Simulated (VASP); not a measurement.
# Co2PdO4 in VASP: relaxation of the atoms with PBEsol

Aim: the relaxation of the atoms of Co2PdO4 with PBEsol.

All numbers are computed with VASP 6.6.1; they aren't measurements. Logs are shortened: lines on timing, memory, paths and dates and some standing lists are left out, and cuts for length are marked.

**1. The cell of the first run**

The cell holds a slab with vacuum, 7 atoms: a = 2.815 Å, b = 2.815 Å, c = 22.781 Å, α = 90.00°, β = 90.00°, γ = 120.00°.

**2. Relaxation of the atoms, PBEsol**

INCAR

```
  PREC = Accurate
  ENCUT = 520
  EDIFF = 1E-7
  ISMEAR = 0
  SIGMA = 0.1
  LREAL = False
  LASPH = True
  NELM = 60
  ALGO = Normal
  ISIF = 2
  LWAVE = False
  LCHARG = False
  LDIPOL = True
  IDIPOL = 3
  DIPOL = 0.5 0.5 0.500
  GGA = PS
  IBRION = 2
  NSW = 80
  EDIFFG = -0.02
```

KPOINTS

```
Automatic mesh
0
Gamma
  12 12 1
```

POSCAR

```
Co2PdO4
1.0
    2.8148568970      0.0000000000      0.0000000000
   -1.4074284485      2.4377375808      0.0000000000
    0.0000000000      0.0000000000     22.7808965612
O Co Pd
4 2 1
Direct
    0.0000000000      0.0000000000      0.3292232147
    0.6666666667      0.3333333333      0.4129134071
    0.6666666667      0.3333333333      0.5870865929
    0.3333333333      0.6666666667      0.6707767853
    0.3333333333      0.6666666667      0.3710683109
    0.0000000000      0.0000000000      0.6289316891
    0.6666666667      0.3333333333      0.5000000000
```

Potentials or basis: VASP PAW PBE potentials, release 64 (O, Co, Pd).

Run with:

```sh
$ cat potpaw_PBE.64/O/POTCAR potpaw_PBE.64/Co/POTCAR potpaw_PBE.64/Pd/POTCAR > POTCAR
$ mpirun -np 1 vasp_std > vasp.out
```

OUTCAR:

```text
PREC = Accurate
   ENCUT = 520
   EDIFF = 1E-7
   ISMEAR = 0
   LREAL = False
   LASPH = True
   NELM = 60
   ISIF = 2
   GGA = PS
   IBRION = 2
   NSW = 80
   EDIFFG = -0.02

 ion  position               nearest neighbor table
   1  0.000  0.000  0.329-   5 1.88   5 1.88   5 1.88
   2  0.667  0.333  0.413-   5 1.88   5 1.88   5 1.88   7 1.98
   3  0.667  0.333  0.587-   6 1.88   6 1.88   6 1.88   7 1.98
   4  0.333  0.667  0.671-   6 1.88   6 1.88   6 1.88
   5  0.333  0.667  0.371-   2 1.88   2 1.88   1 1.88   1 1.88   1 1.88   2 1.88
   6  0.000  0.000  0.629-   3 1.88   4 1.88   4 1.88   3 1.88   3 1.88   4 1.88
   7  0.667  0.333  0.500-   2 1.98   3 1.98

  LATTYP: Found a hexagonal cell.
 ALAT       =     2.8148568970
 C/A-ratio  =     8.0930922583

  Lattice vectors:

 A1 = (   2.8148568970,   0.0000000000,   0.0000000000)
 A2 = (  -1.4074284485,   2.4377375808,   0.0000000000)
 A3 = (   0.0000000000,   0.0000000000,  22.7808965612)

Analysis of symmetry for initial positions (statically):
=====================================================================
 Subroutine PRICEL returns:
 Original cell was already a primitive cell.

 Routine SETGRP: Setting up the symmetry group for a
 hexagonal supercell.

 Subroutine GETGRP returns: Found 12 space group operations
 (whereof  6 operations were pure point group operations)
 out of a pool of 24 trial point group operations.

The static configuration has the point symmetry C_3v.
 The point group associated with its full space group is D_3d.

Analysis of symmetry for dynamics (positions and initial velocities):
=====================================================================
 Subroutine PRICEL returns:
 Original cell was already a primitive cell.

 Routine SETGRP: Setting up the symmetry group for a
 hexagonal supercell.

 Subroutine GETGRP returns: Found 12 space group operations
 (whereof  6 operations were pure point group operations)
 out of a pool of 24 trial point group operations.

The dynamic configuration has the point symmetry C_3v.
 The point group associated with its full space group is D_3d.

 Subroutine INISYM returns: Found 12 space group operations
 (whereof  6 operations are pure point group operations),
 and found     1 'primitive' translations

----------------------------------------------------------------------------------------

                                     Primitive cell

  volume of cell :     156.3198

  direct lattice vectors                    reciprocal lattice vectors
     2.814856897  0.000000000  0.000000000     0.355257847  0.205108213  0.000000000
    -1.407428448  2.437737581  0.000000000     0.000000000  0.410216427  0.000000000
     0.000000000  0.000000000 22.780896561     0.000000000  0.000000000  0.043896429

  length of vectors
     2.814856897  2.814856897 22.780896561     0.410216427  0.410216427  0.043896429

  position of ions in fractional coordinates (direct lattice)
     0.000000000  0.000000000  0.329223215
     0.666666667  0.333333333  0.412913407
     0.666666667  0.333333333  0.587086593
     0.333333333  0.666666667  0.670776785
     0.333333333  0.666666667  0.371068311
     0.000000000  0.000000000  0.628931689
     0.666666667  0.333333333  0.500000000

  ion indices of the primitive-cell ions
   primitive index   ion index
                 1           1
                 2           2
                 3           3
                 4           4
                 5           5
                 6           6
                 7           7

----------------------------------------------------------------------------------------

 KPOINTS: Automatic mesh

Automatic generation of k-mesh.
 Grid dimensions read from file:
 generate k-points for:   12   12    1

 Generating k-lattice:

  Cartesian coordinates                     Fractional coordinates (reciprocal lattice)
     0.029604821  0.017092351  0.000000000     0.083333333 -0.000000000  0.000000000
     0.000000000  0.034184702  0.000000000     0.000000000  0.083333333  0.000000000
     0.000000000  0.000000000  0.043896429     0.000000000  0.000000000  1.000000000

  Length of vectors
     0.034184702  0.034184702  0.043896429

  Shift w.r.t. Gamma in fractional coordinates (k-lattice)
     0.000000000  0.000000000  0.000000000

 Subroutine IBZKPT returns following result:
 ===========================================

 Found     19 irreducible k-points:

 Following reciprocal coordinates:
            Coordinates               Weight
  0.000000  0.000000  0.000000      1.000000
  0.083333  0.000000  0.000000      6.000000
  0.166667  0.000000  0.000000      6.000000
  0.250000 -0.000000  0.000000      6.000000
  0.333333  0.000000  0.000000      6.000000
  0.416667  0.000000  0.000000      6.000000
[... 11 lines left out ...]
  0.333333  0.250000  0.000000     12.000000
  0.333333  0.333333  0.000000      2.000000
   k-points           NKPTS =     19   k-points in BZ     NKDIM =     19   number of bands    NBANDS=     31
   number of dos      NEDOS =    301   number of ions     NIONS =      7
   total plane-waves  NPLWV = 103680
   dimension x,y,z NGX =    24 NGY =   24 NGZ =  180
   dimension x,y,z NGXF=    48 NGYF=   48 NGZF=  360
   ions per type =               4   2   1
   NGX,Y,Z   is equivalent  to a cutoff of  14.17, 14.17, 13.14 a.u.
   NGXF,Y,Z  is equivalent  to a cutoff of  28.35, 28.35, 26.27 a.u.
 SYSTEM =  unknown system
   PREC   = accura    normal or accurate (medium, high low for compatibility)
   ISTART =      0    job   : 0-new  1-cont  2-samecut
   ICHARG =      2    charge: 1-file 2-atom 10-const
   ISPIN  =      1    spin polarized calculation?
   LNONCOLLINEAR =      F non collinear calculations
   LSORBIT =      F    spin-orbit coupling
   LASPH  =      T    aspherical Exc in radial PAW
   ENCUT  =  520.0 eV  38.22 Ry    6.18 a.u.   5.23  5.23 42.36*2*pi/ulx,y,z
   NELM   =     60;   NELMIN=  2; NELMDL= -5     # of ELM steps
   EDIFF  = 0.1E-06   stopping-criterion for ELM
   LREAL  =      F    real-space projection
   EDIFFG = -.2E-01   stopping-criterion for IOM
   NSW    =     80    number of steps for IOM
   IBRION =      2    ionic relax: 0-MD 1-quasi-New 2-CG
   NFREE  =      1    steps in history (QN), initial steepest desc. (CG)
   ISIF   =      2    stress and relaxation
   ISYM   =      2    0-nonsym 1-usesym 2-fastsym
   POTIM  = 0.5000    time-step for ionic-motion
   TEBEG  =    0.0;   TEEND  =   0.0 temperature during run
   PSTRESS=    0.0 pullay stress
   NELECT =      52.0000    total number of electrons
   NUPDOWN=      -1.0000    fix difference up-down
   EMIN   =  10.00;   EMAX   =-10.00  energy-range for DOS
   EFERMI =   0.00;   METHOD = LEGACY
   ISMEAR =     0;   SIGMA  =   0.10  broadening in eV -4-tet -1-fermi 0-gaus
   EFERMI_NEDOS =   21; number of points for ismear=-14 and -15
   IALGO  =     38    algorithm
   IMIX   =      4    mixing-type and parameters
     AMIX     =   0.40;   BMIX     =  1.00
     AMIX_MAG =   1.60;   BMIX_MAG =  1.00
  volume/ion in A,a.u.               =      22.33       150.70
  Fermi-wavevector in a.u.,A,eV,Ry     =   1.134326  2.143565 17.506557  1.286696
  Thomas-Fermi vector in A             =   2.271030
   LORBIT       =      0    0 simple, 1 ext, 2 COOP (PROOUT), +10 PAW based schemes
   GGA     = PS    functional components
   LHFCALC =     F    Hartree Fock is set to
   AEXX    =    0.0000 exact exchange contribution
   IVDW    =     0    specifies the selected vdW correction
   LEPSILON=     F    determine dielectric tensor
   LRPA    =     F    only Hartree local field effects (RPA)
 conjugate gradient relaxation of ions
 non-spin polarized calculation
 Gauss-broadening in eV      SIGMA  =   0.10
  energy-cutoff  :      520.00
  volume of cell :      156.32
 maximum number of plane-waves:      4244
 NGX is ok and might be reduce to    24
   NGX = 11   NGY = 11   NGZ = 85

--------------------------------------- Ionic step        1  -------------------------------------------

 number of electron      51.9999997 magnetization

 Free energy of the ion-electron system (eV)
  ---------------------------------------------------
  ext. energy  EPLUGINS =         0.00000000
  ---------------------------------------------------
  free energy    TOTEN  =       -48.61841442 eV

  energy without entropy =      -48.58043818  energy(sigma->0) =      -48.59942630

------------------------ aborting loop because EDIFF is reached ----------------------------------------

  FORCE on cell =-STRESS in cart. coord.  units (eV):
  Direction    XX          YY          ZZ          XY          YZ          ZX
  --------------------------------------------------------------------------------------
  -------------------------------------------------------------------------------------
  Total       -1.8915173     -1.8915173     -1.9934304      0.0000000      0.0000000      0.0000000
  in kB      -19.3868304    -19.3868304    -20.4313740      0.0000000      0.0000000      0.0000000
  external PRESSURE =     -19.7350116 kB  Pullay stress =       0.0000000 kB
[... 104 lines left out ...]
  FREE ENERGIE OF THE ION-ELECTRON SYSTEM (eV)
  ---------------------------------------------------
  free  energy   TOTEN  =       -48.7028316801 eV

  energy  without entropy=      -48.6685212122  energy(sigma->0) =      -48.68567645

[... ionic steps 4 to 7 ...]

--------------------------------------- Ionic step        8  -------------------------------------------

 number of electron      52.0000007 magnetization

------------------------ aborting loop because EDIFF is reached ----------------------------------------
[... 36 lines left out ...]
--------------------------------------- Ionic step        9  -------------------------------------------

 number of electron      52.0000006 magnetization

 dipolmoment           0.000000      0.000000     -0.000000 electrons x Angstroem

------------------------ aborting loop because EDIFF is reached ----------------------------------------

  FORCE on cell =-STRESS in cart. coord.  units (eV):
  Direction    XX          YY          ZZ          XY          YZ          ZX
  --------------------------------------------------------------------------------------
  -------------------------------------------------------------------------------------
  Total       -0.8406145     -0.8406145     -0.1605635      0.0000000     -0.0000000      0.0000000
  in kB       -8.6157562     -8.6157562     -1.6456726      0.0000000     -0.0000000      0.0000000
  external PRESSURE =      -6.2923950 kB  Pullay stress =       0.0000000 kB
[... 28 lines left out ...]
--------------------------------------- Ionic step       10  -------------------------------------------

 number of electron      52.0000006 magnetization

 dipolmoment           0.000000      0.000000      0.000000 electrons x Angstroem

 Free energy of the ion-electron system (eV)
  ---------------------------------------------------
  ext. energy  EPLUGINS =         0.00000000
  ---------------------------------------------------
  free energy    TOTEN  =       -48.70704052 eV

  energy without entropy =      -48.67424551  energy(sigma->0) =      -48.69064302

 E-fermi :  -1.2861     XC(G=0):  -5.8346

 val. band max:       -1.3006461350   @ k =   0.1667   0.1667   0.0000
 cond. band min:      -1.2853380132   @ k =   0.0000   0.0000   0.0000
 fundamental gap:      0.0153081218
 Fermi energy:        -1.2861365522

 k-point     1 :       0.0000    0.0000    0.0000
  band No.  band energies     occupation
      1     -21.8255      2.00000
      2     -21.6926      2.00000
      3     -19.5082      2.00000
      4     -19.3944      2.00000
      5      -8.9472      2.00000
      6      -7.8941      2.00000
[... 635 lines left out ...]
     30       0.5499      0.00000
     31       0.8351      0.00000

------------------------ aborting loop because EDIFF is reached ----------------------------------------

 vacuum level on the upper side and lower side of the slab       (xc-potential included)        -0.008        -0.008

  FORCE on cell =-STRESS in cart. coord.  units (eV):
  Direction    XX          YY          ZZ          XY          YZ          ZX
  --------------------------------------------------------------------------------------
  -------------------------------------------------------------------------------------
  Total       -0.8302020     -0.8302020     -0.1147821      0.0000000     -0.0000000      0.0000000
  in kB       -8.5090338     -8.5090338     -1.1764420      0.0000000     -0.0000000      0.0000000
  external PRESSURE =      -6.0648365 kB  Pullay stress =       0.0000000 kB
[... 22 lines left out ...]
  FREE ENERGIE OF THE ION-ELECTRON SYSTEM (eV)
  ---------------------------------------------------
  free  energy   TOTEN  =       -48.7070405229 eV

  energy  without entropy=      -48.6742455103  energy(sigma->0) =      -48.69064302

 reached required accuracy - stopping structural energy minimisation

 vacuum level on the upper side and lower side of the slab         6.042         6.042
```

Wall time 21 min (1 thread of Oxide Virtual Turin-like, shared host); peak memory 0.34 GiB.

Results:

| Quantity | Value |
| --- | --- |
| Free energy | -48.7070 eV |
| Energy gained by relaxing | 12.7 meV/atom |
| Ionic steps | 10 |
| Largest force after relaxing | 0.007 eV/Å |
| Band gap on the k mesh | zero (bands 26 and 27 overlap by 0.27 eV) |

Forces in eV/Å, atoms in the order of the input:
```
O    0.000  0.000  0.005
O    0.000  0.000 -0.007
O    0.000  0.000  0.007
O    0.000  0.000 -0.005
Co   0.000  0.000 -0.001
Co   0.000  0.000  0.001
Pd   0.000  0.000  0.000
```

Step by step:
| step | energy change (eV) | largest force (eV/Å) | pressure (GPa) |
| --- | --- | --- | --- |
| 1 | 0.0000 | 1.3099 | -1.97 |
| 2 | -0.0317 | 1.2319 | -0.47 |
| 3 | -0.0844 | 0.1777 | -1.24 |
| 4 | -0.0871 | 0.0524 | -0.99 |
| 5 | -0.0871 | 0.0496 | -0.96 |
| 6 | -0.0876 | 0.0430 | -0.92 |
| 7 | -0.0883 | 0.0528 | -0.76 |
| 8 | -0.0884 | 0.0646 | -0.71 |
| 9 | -0.0886 | 0.0200 | -0.63 |
| 10 | -0.0886 | 0.0074 | -0.61 |

Final structure:
```
CELL_PARAMETERS angstrom
2.81486 0.00000 0.00000
-1.40743 2.43774 0.00000
0.00000 0.00000 22.78090
ATOMIC_POSITIONS crystal
O 0.00000 0.00000 0.33152
O 0.66667 0.33333 0.41319
O 0.66667 0.33333 0.58681
O 0.33333 0.66667 0.66848
Co 0.33333 0.66667 0.37021
Co 0.00000 0.00000 0.62979
Pd 0.66667 0.33333 0.50000
```

Caveat: the PAW data sets were made with another functional, which shifts forces and pressure a little; the run has no spin polarisation; semilocal functionals often make such compounds metallic where correlation or magnetic order opens a gap, which also shifts bond lengths. Spin polarisation is off, so any magnetic state and its effect on volume and gap are missing.
